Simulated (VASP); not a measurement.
Wanted: the native input for a VASP 6.6.1 run.

```yaml
Task: relaxation of cell and atoms
Functional: PBE
Potentials_or_basis: VASP PAW PBE potentials, release 64 (P)
Cutoff: 600 eV
k_mesh: 20 × 20 × 20
Occupations: fermi-dirac, width 0.08 eV
Spin: no spin polarisation
Target_pressure: 120 GPa
Dipole_correction: no
Further_INCAR_settings: ALGO = Normal; EDIFF = 1e-07; IBRION = 2; EDIFFG = -0.005; NSW = 32; ISIF = 3
```

The structure of P lies in POSCAR:

```
P
1.0
   -1.3035397775      1.3035397775      1.3035397775
    1.3035397775     -1.3035397775      1.3035397775
    1.3035397775      1.3035397775     -1.3035397775
P
1
Direct
    0.0000000000      0.0000000000      0.0000000000
```

This isn't the form of P at room conditions, which is orthorhombic.

These files were run (other wordings do the same):

INCAR

```
SYSTEM = P
PREC = Accurate ; ENCUT = 600
EDIFF = 1E-7 ; ISMEAR = -1
SIGMA = 0.08 ; LREAL = .FALSE.
LASPH = .TRUE. ; NELM = 100
ALGO = Normal ; ISIF = 3
LWAVE = .FALSE. ; LCHARG = .FALSE.
GGA = PE ; IBRION = 2
NSW = 32 ; EDIFFG = -0.005
PSTRESS = 1200.0
```

KPOINTS

```
regular mesh
0
G
  20 20 20
  0 0 0
```

Potentials or basis: VASP PAW PBE potentials, release 64 (P).

Launch:

```bash
$ cat potpaw_PBE.64/P/POTCAR > POTCAR
$ mpirun -np 1 vasp_std > vasp.out
```

Results of the run:

| Quantity | Value |
| --- | --- |
| Relaxed volume | 8.83 Å³/atom |
| Relaxed cell | a = 2.255 Å, b = 2.255 Å, c = 2.255 Å, α = 109.47°, β = 109.47°, γ = 109.47° |
| Space group after relaxing (to 0.1 Å) | Im-3m (No. 229) |
| Energy change on relaxing (the run minimises the enthalpy) | +21.0 meV/atom |
| Ionic steps | 3 |
| Pressure after relaxing | 120.0 GPa |
| Band gap on the k mesh | zero (an odd number of electrons rules out a gap without spin polarisation) |

Caveat: the cell is relaxed towards a set pressure, so the run minimises the enthalpy, not the energy; an odd number of electrons without spin polarisation forces a metal; a magnetic or distorted state may lie lower.

It took 16 s on 1 thread of Oxide Virtual Turin-like Processor, on a shared host, peak memory 0.09 GiB.
